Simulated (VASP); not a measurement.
Here is a VASP 6.6.1 calculation.

The input INCAR:

```
SYSTEM = La3Si2O
PREC = Accurate
ENCUT = 520
EDIFF = 1E-6
ISMEAR = 0
SIGMA = 0.1
LREAL = .FALSE.
LASPH = .TRUE.
NELM = 60
ALGO = Normal
ISIF = 2
LWAVE = .FALSE.
LCHARG = .FALSE.
GGA = PE
NBANDS = 32
```

Contents of KPOINTS:

```
Automatic mesh
0
G
  4 4 4
  0 0 0
```

POSCAR

```
La3Si2O
1.0
    7.1715121356     -3.7349863294      0.0000000000
    7.1715121356      3.7349863294      0.0000000000
    0.0000000000      0.0000000000      4.3850819520
La Si O
3 2 1
Direct
    0.0000000000      0.5000000000      0.0000000000
    0.5000000000      0.0000000000      0.0000000000
    0.5000000000      0.5000000000      0.0000000000
    0.6641515395      0.6641515395      0.5000000000
    0.3358484605      0.3358484605      0.5000000000
    0.5000000000      0.5000000000      0.5000000000
```

Potentials or basis: VASP PAW PBE potentials, release 64 (La, Si, O).

Run with:

```sh
$ cat potpaw_PBE.64/La/POTCAR potpaw_PBE.64/Si/POTCAR potpaw_PBE.64/O/POTCAR > POTCAR
$ mpirun -np 1 vasp_std > vasp.out
```

Estimate the band gap on the k mesh.

zero (an odd number of electrons rules out a gap without spin polarisation).

Estimate the pressure.

0.0 GPa.

Predict the largest force.

0.011 eV/Å.

Stress tensor (GPa, compression positive):
```
 0.13  0.00  0.00
 0.00 -0.06  0.00
 0.00  0.00 -0.11
```

Caveat: spin-orbit coupling is left out, which moves the levels of the heavy elements; an odd number of electrons without spin polarisation forces a metal; a magnetic or distorted state may lie lower.

Cost: the PBE single point behind this (6 atoms in its input) needed 2.3 min (wall time) on one MPI rank of Intel Xeon 6975P-C (Granite Rapids). The host was shared with other jobs, which can slow a run.
